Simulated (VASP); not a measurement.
# Bi (R-3m) in VASP: notebook

The runs below take Bi through single point, with PBE+D3(BJ).

Everything below comes from runs of VASP 6.6.1. Logs are shortened: lines on timing, memory, paths and dates and some standing lists are left out, and cuts for length are marked.

## Step 1: The cell of the first run

It takes space group R-3m (No. 166, trigonal). The conventional cell has a = 4.386 Å, b = 4.386 Å, c = 10.955 Å, α = 90.00°, β = 90.00°, γ = 120.00°. Within 4.0 Å of Bi (site symmetry 3m) lie 6 Bi at 3.03 to 3.21 Å.

## Step 2: Single point, PBE+D3(BJ) (30.42 Å³/atom)

INCAR reads:

```
PREC = Accurate ; ENCUT = 520
EDIFF = 1E-6 ; ISMEAR = 0
SIGMA = 0.1 ; LREAL = False
LASPH = True ; NELM = 80
ALGO = Fast ; ISIF = 2
LWAVE = False ; LCHARG = False
GGA = PE ; IVDW = 12
NBANDS = 22
```

KPOINTS reads:

```
regular mesh
0
Gamma
  12 12 12
```

POSCAR reads:

```
Bi
1.0
    2.1929776248      1.2661162220      3.6515243950
   -2.1929776248      1.2661162220      3.6515243950
    0.0000000000     -2.5322324440      3.6515243951
Bi
2
Direct
    0.2430100790      0.2430100790      0.2430100790
    0.7569899210      0.7569899210      0.7569899210
```

Potentials or basis: VASP PAW PBE potentials, release 64 (Bi_d).

The run is started by

```sh
$ cat potpaw_PBE.64/Bi_d/POTCAR > POTCAR
$ mpirun -np 1 vasp_std > vasp.out
```

OUTCAR:

```text
PREC = Accurate
   ENCUT = 520
   EDIFF = 1E-6
   ISMEAR = 0
   LREAL = False
   LASPH = True
   NELM = 80
   ISIF = 2
   GGA = PE
   IVDW = 12
 IVDW          = 12

 ion  position               nearest neighbor table
   1  0.243  0.243  0.243-   2 3.03   2 3.03   2 3.03   2 3.21   2 3.21   2 3.21
   2  0.757  0.757  0.757-   1 3.03   1 3.03   1 3.03   1 3.21   1 3.21   1 3.21

  LATTYP: Found a trigonal (rhomboedric) cell.
 ALAT       =     4.4436281975
 COS(alpha) =     0.5128945723

  Lattice vectors:

 A1 = (   2.1929776248,   1.2661162220,   3.6515243950)
 A2 = (  -2.1929776248,   1.2661162220,   3.6515243950)
 A3 = (   0.0000000000,  -2.5322324440,   3.6515243951)

Analysis of symmetry for initial positions (statically):
=====================================================================
 Subroutine PRICEL returns:
 Original cell was already a primitive cell.

 Routine SETGRP: Setting up the symmetry group for a
 trigonal (rhombohedral) supercell.

 Subroutine GETGRP returns: Found 12 space group operations
 (whereof 12 operations were pure point group operations)
 out of a pool of 12 trial point group operations.

The static configuration has the point symmetry D_3d.

Analysis of symmetry for dynamics (positions and initial velocities):
=====================================================================
 Subroutine PRICEL returns:
 Original cell was already a primitive cell.

 Routine SETGRP: Setting up the symmetry group for a
 trigonal (rhombohedral) supercell.

 Subroutine GETGRP returns: Found 12 space group operations
 (whereof 12 operations were pure point group operations)
 out of a pool of 12 trial point group operations.

The dynamic configuration has the point symmetry D_3d.

 Subroutine INISYM returns: Found 12 space group operations
 (whereof 12 operations are pure point group operations),
 and found     1 'primitive' translations

----------------------------------------------------------------------------------------

                                     Primitive cell

  volume of cell :      60.8322

  direct lattice vectors                    reciprocal lattice vectors
     2.192977625  1.266116222  3.651524395     0.228000502  0.131636151  0.091286076
    -2.192977625  1.266116222  3.651524395    -0.228000502  0.131636151  0.091286076
     0.000000000 -2.532232444  3.651524395     0.000000000 -0.263272303  0.091286076

  length of vectors
     4.443628198  4.443628198  4.443628198     0.278649337  0.278649337  0.278649337

  position of ions in fractional coordinates (direct lattice)
     0.243010079  0.243010079  0.243010079
     0.756989921  0.756989921  0.756989921

  ion indices of the primitive-cell ions
   primitive index   ion index
                 1           1
                 2           2

----------------------------------------------------------------------------------------

 KPOINTS: regular mesh

Automatic generation of k-mesh.
 Grid dimensions read from file:
 generate k-points for:   12   12   12

 Generating k-lattice:

  Cartesian coordinates                     Fractional coordinates (reciprocal lattice)
     0.019000042  0.010969679  0.007607173     0.083333333  0.000000000  0.000000000
    -0.019000042  0.010969679  0.007607173     0.000000000  0.083333333  0.000000000
     0.000000000 -0.021939359  0.007607173     0.000000000  0.000000000  0.083333333

  Length of vectors
     0.023220778  0.023220778  0.023220778

  Shift w.r.t. Gamma in fractional coordinates (k-lattice)
     0.000000000  0.000000000  0.000000000

 Subroutine IBZKPT returns following result:
 ===========================================

 Found    189 irreducible k-points:

 Following reciprocal coordinates:
            Coordinates               Weight
  0.000000  0.000000  0.000000      1.000000
  0.083333  0.000000  0.000000      6.000000
  0.166667 -0.000000  0.000000      6.000000
  0.250000 -0.000000  0.000000      6.000000
  0.333333 -0.000000  0.000000      6.000000
  0.416667  0.000000  0.000000      6.000000
[... 16 lines left out ...]
  0.500000  0.166667  0.000000     12.000000
 -0.416667  0.166667  0.000000     12.000000
 [... further k-points ...]
   k-points           NKPTS =    189   k-points in BZ     NKDIM =    189   number of bands    NBANDS=     22
   number of dos      NEDOS =    301   number of ions     NIONS =      2
   total plane-waves  NPLWV =  46656
   dimension x,y,z NGX =    36 NGY =   36 NGZ =   36
   dimension x,y,z NGXF=    72 NGYF=   72 NGZF=   72
   ions per type =               2
   NGX,Y,Z   is equivalent  to a cutoff of  13.47, 13.47, 13.47 a.u.
   NGXF,Y,Z  is equivalent  to a cutoff of  26.94, 26.94, 26.94 a.u.
 SYSTEM =  unknown system
   PREC   = accura    normal or accurate (medium, high low for compatibility)
   ISTART =      0    job   : 0-new  1-cont  2-samecut
   ICHARG =      2    charge: 1-file 2-atom 10-const
   ISPIN  =      1    spin polarized calculation?
   LNONCOLLINEAR =      F non collinear calculations
   LSORBIT =      F    spin-orbit coupling
   LASPH  =      T    aspherical Exc in radial PAW
   ENCUT  =  520.0 eV  38.22 Ry    6.18 a.u.   8.26  8.26  8.26*2*pi/ulx,y,z
   NELM   =     80;   NELMIN=  2; NELMDL= -5     # of ELM steps
   EDIFF  = 0.1E-05   stopping-criterion for ELM
   LREAL  =      F    real-space projection
   EDIFFG = 0.1E-04   stopping-criterion for IOM
   NSW    =      0    number of steps for IOM
   IBRION =     -1    ionic relax: 0-MD 1-quasi-New 2-CG
   NFREE  =      0    steps in history (QN), initial steepest desc. (CG)
   ISIF   =      2    stress and relaxation
   ISYM   =      2    0-nonsym 1-usesym 2-fastsym
   POTIM  = 0.5000    time-step for ionic-motion
   TEBEG  =    0.0;   TEEND  =   0.0 temperature during run
   PSTRESS=    0.0 pullay stress
   NELECT =      30.0000    total number of electrons
   NUPDOWN=      -1.0000    fix difference up-down
   EMIN   =  10.00;   EMAX   =-10.00  energy-range for DOS
   EFERMI =   0.00;   METHOD = LEGACY
   ISMEAR =     0;   SIGMA  =   0.10  broadening in eV -4-tet -1-fermi 0-gaus
   EFERMI_NEDOS =   21; number of points for ismear=-14 and -15
   IALGO  =     68    algorithm
   IMIX   =      4    mixing-type and parameters
     AMIX     =   0.40;   BMIX     =  1.00
     AMIX_MAG =   1.60;   BMIX_MAG =  1.00
  volume/ion in A,a.u.               =      30.42       205.26
  Fermi-wavevector in a.u.,A,eV,Ry     =   1.293414  2.444198 22.761450  1.672919
  Thomas-Fermi vector in A             =   2.425061
   LORBIT       =      0    0 simple, 1 ext, 2 COOP (PROOUT), +10 PAW based schemes
   GGA     = PE    functional components
   LHFCALC =     F    Hartree Fock is set to
   AEXX    =    0.0000 exact exchange contribution
   IVDW    =    12    specifies the selected vdW correction
   LEPSILON=     F    determine dielectric tensor
   LRPA    =     F    only Hartree local field effects (RPA)
 non-spin polarized calculation
 RMM-DIIS sequential band-by-band and
 Gauss-broadening in eV      SIGMA  =   0.10
  energy-cutoff  :      520.00
  volume of cell :       60.83
 maximum number of plane-waves:      1658
 NGX is ok and might be reduce to    36

 number of electron      30.0000006 magnetization

 Free energy of the ion-electron system (eV)
  ---------------------------------------------------
  ext. energy  EPLUGINS =         0.00000000
  ---------------------------------------------------
  free energy    TOTEN  =        -7.45474680 eV

  energy without entropy =       -7.45192764  energy(sigma->0) =       -7.45333722

 E-fermi :   8.1670     XC(G=0): -10.2497

 val. band max:        8.1445825706   @ k =  -0.3333   0.5000   0.3333
 cond. band min:       8.1676753106   @ k =   0.5000  -0.0000   0.0000
 fundamental gap:      0.0230927400
 Fermi energy:         8.1670139057

 k-point     1 :       0.0000    0.0000    0.0000
  band No.  band energies     occupation
      1     -15.0804      2.00000
      2     -15.0804      2.00000
      3     -14.8673      2.00000
      4     -14.8673      2.00000
      5     -14.8643      2.00000
      6     -14.5944      2.00000
[... 14 lines left out ...]
     21      13.6179      0.00000
     22      14.1989      0.00000

 k-point     2 :       0.0833    0.0000    0.0000
  band No.  band energies     occupation
      1     -15.0705      2.00000
      2     -15.0702      2.00000
      3     -14.8629      2.00000
      4     -14.8620      2.00000
      5     -14.8591      2.00000
      6     -14.5988      2.00000
[... 14 lines left out ...]
     21      13.7372      0.00000
     22      15.0723      0.00000

 k-point     3 :       0.1667   -0.0000    0.0000
  band No.  band energies     occupation
      1     -15.0415      2.00000
      2     -15.0404      2.00000
      3     -14.8502      2.00000
      4     -14.8465      2.00000
      5     -14.8439      2.00000
      6     -14.6122      2.00000
[... 14 lines left out ...]
     21      14.1193      0.00000
     22      16.5373      0.00000

 k-point     4 :       0.2500   -0.0000    0.0000
  band No.  band energies     occupation
      1     -14.9957      2.00000
      2     -14.9926      2.00000
      3     -14.8302      2.00000
      4     -14.8223      2.00000
      5     -14.8200      2.00000
      6     -14.6349      2.00000
[... 14 lines left out ...]
     21      14.7615      0.00000
     22      18.2987      0.00000

 k-point     5 :       0.3333   -0.0000    0.0000
  band No.  band energies     occupation
      1     -14.9373      2.00000
      2     -14.9301      2.00000
      3     -14.8052      2.00000
      4     -14.7916      2.00000
      5     -14.7891      2.00000
      6     -14.6670      2.00000
[... 14 lines left out ...]
     21      15.6335      0.00000
     22      19.5262      0.00000

 k-point     6 :       0.4167    0.0000    0.0000
  band No.  band energies     occupation
      1     -14.8754      2.00000
      2     -14.8577      2.00000
      3     -14.7801      2.00000
      4     -14.7579      2.00000
      5     -14.7545      2.00000
      6     -14.7105      2.00000
[... 14 lines left out ...]
     21      16.7031      0.00000
     22      18.4402      0.00000

 k-point     7 :       0.5000   -0.0000    0.0000
  band No.  band energies     occupation
      1     -14.8402      2.00000
      2     -14.7937      2.00000
      3     -14.7703      2.00000
      4     -14.7675      2.00000
      5     -14.7345      2.00000
      6     -14.7185      2.00000
[... 324 lines left out ...]
      6     -14.6463      2.00000
[... 14 lines left out ...]
     21      15.5151      0.00000
     22      16.5080      0.00000

 k-point    21 :       0.3333    0.1667    0.0000
  band No.  band energies     occupation
      1     -15.0318      2.00000
      2     -14.8851      2.00000
      3     -14.8553      2.00000
      4     -14.7870      2.00000
      5     -14.7765      2.00000
      6     -14.6767      2.00000
[... 14 lines left out ...]
     21      16.3634      0.00000
     22      17.7498      0.00000

 k-point    22 :       0.4167    0.1667    0.0000
  band No.  band energies     occupation
      1     -14.9851      2.00000
      2     -14.8340      2.00000
      3     -14.8288      2.00000
      4     -14.7663      2.00000
      5     -14.7484      2.00000
      6     -14.7155      2.00000
[... 14 lines left out ...]
     21      17.3902      0.00000
     22      18.1262      0.00000

 k-point    23 :       0.5000    0.1667    0.0000
  band No.  band energies     occupation
      1     -14.9298      2.00000
      2     -14.8279      2.00000
      3     -14.7969      2.00000
      4     -14.7589      2.00000
      5     -14.7344      2.00000
      6     -14.7214      2.00000
[... 14 lines left out ...]
     21      17.4495      0.00000
     22      18.0281      0.00000

 k-point    24 :      -0.4167    0.1667    0.0000
  band No.  band energies     occupation
      1     -14.9121      2.00000
      2     -14.8267      2.00000
      3     -14.7732      2.00000
      4     -14.7589      2.00000
      5     -14.7574      2.00000
      6     -14.7156      2.00000
[... 14 lines left out ...]
     21      16.2742      0.00000
     22      18.9689      0.00000

 [... further k-points ...]

------------------------ aborting loop because EDIFF is reached ----------------------------------------

 Edisp (eV)   -1.05197

 E8    (eV) :    -0.5220

  FORCE on cell =-STRESS in cart. coord.  units (eV):
  Direction    XX          YY          ZZ          XY          YZ          ZX
  --------------------------------------------------------------------------------------
  -------------------------------------------------------------------------------------
  Total       2.73480     2.73480     2.68279     0.00000    -0.00000    -0.00000
  in kB      72.02828    72.02828    70.65846     0.00000    -0.00000    -0.00000
  external pressure =       71.57 kB  Pullay stress =        0.00 kB

 VOLUME and BASIS-vectors are now :
 -----------------------------------------------------------------------------
  energy-cutoff  :      520.00
  volume of cell :       60.83
      direct lattice vectors                 reciprocal lattice vectors
     2.192977625  1.266116222  3.651524395     0.228000502  0.131636151  0.091286076
    -2.192977625  1.266116222  3.651524395    -0.228000502  0.131636151  0.091286076
     0.000000000 -2.532232444  3.651524395     0.000000000 -0.263272303  0.091286076

 POSITION                                       TOTAL-FORCE (eV/Angst)
 -----------------------------------------------------------------------------------
      0.00000      0.00000      2.66207         0.000000      0.000000      0.001658
      0.00000      0.00000      8.29250         0.000000     -0.000000     -0.001658
 -----------------------------------------------------------------------------------
    total drift:                               -0.000000     -0.000000      0.000000

  FREE ENERGIE OF THE ION-ELECTRON SYSTEM (eV)
  ---------------------------------------------------
  free  energy   TOTEN  =        -8.5067197605 eV

  energy  without entropy=       -8.5039005979  energy(sigma->0) =       -8.50531018
```

It took 7.1 min on 1 thread of Oxide Virtual Turin-like, shared host; peak memory 0.32 GiB.

Results:

```
Free energy                : -8.5067 eV
Pressure                   : 7.2 GPa
Band gap on the k mesh     : zero (bands 15 and 16 overlap by 0.30 eV)
Dispersion energy per atom : -0.526 eV
```

Caveat: the cell stands under pressure; spin-orbit coupling is left out, which moves the levels of the heavy elements.

## Step 3: Single point, PBE+D3(BJ) (31.45 Å³/atom)

This run uses another cell than the first one, of 31.45 Å³/atom.

INCAR reads:

```
ALGO     = Fast           # electronic algorithm
EDIFF    = 1E-6           # SCF threshold, eV
ENCUT    = 520            # plane-wave cutoff, eV
GGA      = PE             # functional
ISIF     = 2              # what is computed and relaxed
ISMEAR   = 0              # smearing method
IVDW     = 12             # dispersion correction
LASPH    = T              # aspherical terms in the spheres
LCHARG   = F              # write CHGCAR
LREAL    = F              # projectors in reciprocal space
LWAVE    = F              # write WAVECAR
NBANDS   = 22             # bands
NELM     = 100            # most SCF steps
PREC     = Accurate       # precision mode
SIGMA    = 0.1            # smearing width, eV
```

KPOINTS reads:

```
k-points
0
Gamma
  12 12 12
```

POSCAR reads:

```
Bi
1.0
    2.2154817210      1.2791089680      3.6996870148
   -2.2154817210      1.2791089680      3.6996870148
    0.0000000000     -2.5582179360      3.6996870148
Bi
2
Direct
    0.2414717437      0.2414717437      0.2414717437
    0.7585282563      0.7585282563      0.7585282563
```

Potentials or basis: VASP PAW PBE potentials, release 64 (Bi_d).

The run is started by

```sh
$ cat potpaw_PBE.64/Bi_d/POTCAR > POTCAR
$ mpirun -np 1 vasp_std > vasp.out
```

Run time: 7.1 min. Hardware: 1 thread of Oxide Virtual Turin-like, shared host; peak memory 0.32 GiB.

Results (log left out):

```
Free energy                : -8.5846 eV
Pressure                   : 4.8 GPa
Band gap on the k mesh     : zero (bands 15 and 16 overlap by 0.27 eV)
Dispersion energy per atom : -0.509 eV
```

Stress tensor (GPa, compression positive):
```
4.83 0.00 0.00
0.00 4.83 0.00
0.00 0.00 4.74
```

Levels at points of the mesh, in eV from the Fermi level:
```csv
k point,band 11,band 12,band 13,band 14,band 15,band 16,band 17,band 18,band 19,band 20
"(0.00, 0.00, 0.00)",-13.82,-7.07,-1.65,-1.49,-1.49,3.13,3.27,3.27,5.37,5.48
"(0.50, 0.00, 0.00)",-11.47,-11.09,-0.90,-0.88,-0.33,-0.26,0.11,0.35,8.24,8.80
"(0.50, 0.50, 0.00)",-11.60,-9.41,-5.52,-3.54,-3.45,2.36,5.50,5.64,7.83,9.85
"(0.50, 0.50, 0.50)",-11.87,-10.76,-0.69,-0.55,-0.55,0.14,0.14,0.28,7.90,9.11
```

Caveat: the cell stands under pressure; spin-orbit coupling is left out, which moves the levels of the heavy elements.

## Step 4: Single point, PBE+D3(BJ) (32.49 Å³/atom)

This run uses another cell than the first one, of 32.49 Å³/atom.

INCAR reads:

```
SYSTEM = Bi
ALGO = Fast ; EDIFF = 1E-7
ENCUT = 520 ; GGA = PE
ISIF = 2 ; ISMEAR = 0
IVDW = 12 ; LASPH = .True.
LCHARG = .True. ; LELF = .True.
LREAL = .False. ; LVHAR = .True.
LWAVE = .False. ; NBANDS = 22
NELM = 60 ; PREC = Accurate
SIGMA = 0.1
```

KPOINTS reads:

```
k-points
0
Gamma
  12 12 12
  0 0 0
```

POSCAR reads:

```
Bi
1.0
    2.2333423223      1.2894207910      3.7607736647
   -2.2333423223      1.2894207910      3.7607736647
    0.0000000000     -2.5788415820      3.7607736647
Bi
2
Direct
    0.2400385589      0.2400385589      0.2400385589
    0.7599614411      0.7599614411      0.7599614411
```

The run is started by

```sh
$ cat potpaw_PBE.64/Bi_d/POTCAR > POTCAR
$ mpirun -np 1 vasp_std > vasp.out
```

It took 8 min on 1 thread of Oxide Virtual Turin-like, shared host; peak memory 0.33 GiB.

The run converged. Its results:

```yaml
Free_energy: -8.6345 eV
Pressure: 2.9 GPa
Band_gap_on_the_k_mesh: zero (bands 15 and 16 overlap by 0.25 eV)
Dispersion_energy_per_atom: -0.492 eV
```

Forces in eV/Å, atoms in the order of the input:
```
Bi   0.000  0.000  0.002
Bi   0.000  0.000 -0.002
```

Stress tensor (GPa, compression positive):
```
2.88 0.00 0.00
0.00 2.88 0.00
0.00 0.00 2.79
```

Levels at points of the mesh, in eV from the Fermi level:
```csv
k point,band 12,band 13,band 14,band 15,band 16,band 17,band 18,band 19
"(0.00, 0.00, 0.00)",-7.20,-1.61,-1.41,-1.41,3.00,3.19,3.19,5.40
"(0.50, 0.00, 0.00)",-10.93,-0.99,-0.93,-0.31,-0.26,0.19,0.49,8.05
"(0.50, 0.50, 0.00)",-9.41,-5.28,-3.39,-3.29,2.41,5.32,5.52,7.50
"(0.50, 0.50, 0.50)",-10.54,-0.74,-0.54,-0.54,0.27,0.27,0.38,7.68
```

Caveat: spin-orbit coupling is left out, which moves the levels of the heavy elements.

## Step 5: Summary

```csv
cell,further INCAR settings,gap on the mesh (eV),pressure (GPa)
"a = 4.444 Å, angles 59.1°, 2 atoms, atomic positions A",ALGO = Fast; EDIFF = 1e-06; NBANDS = 22,none,7.2
"a = 4.498 Å, angles 59.0°, 2 atoms, atomic positions B",ALGO = Fast; EDIFF = 1e-06; NBANDS = 22,none,4.8
"a = 4.560 Å, angles 58.7°, 2 atoms, atomic positions C",ALGO = Fast; EDIFF = 1e-07; NBANDS = 22,none,2.9
```

Alike in all rows: task single point; level PBE+D3(BJ); potentials or basis VASP PAW PBE potentials, release 64 (Bi_d); no spin polarisation; k mesh 12 × 12 × 12; cutoff (eV) 520; smearing gaussian 0.1 eV.

Caveats: spin-orbit coupling is left out, which moves the levels of the heavy elements; the cell stands under pressure (at least some runs).

Absolute energies hang on the potentials; compare differences alone.

The gap in the log of VASP goes by the Fermi energy; the results here count the filled bands.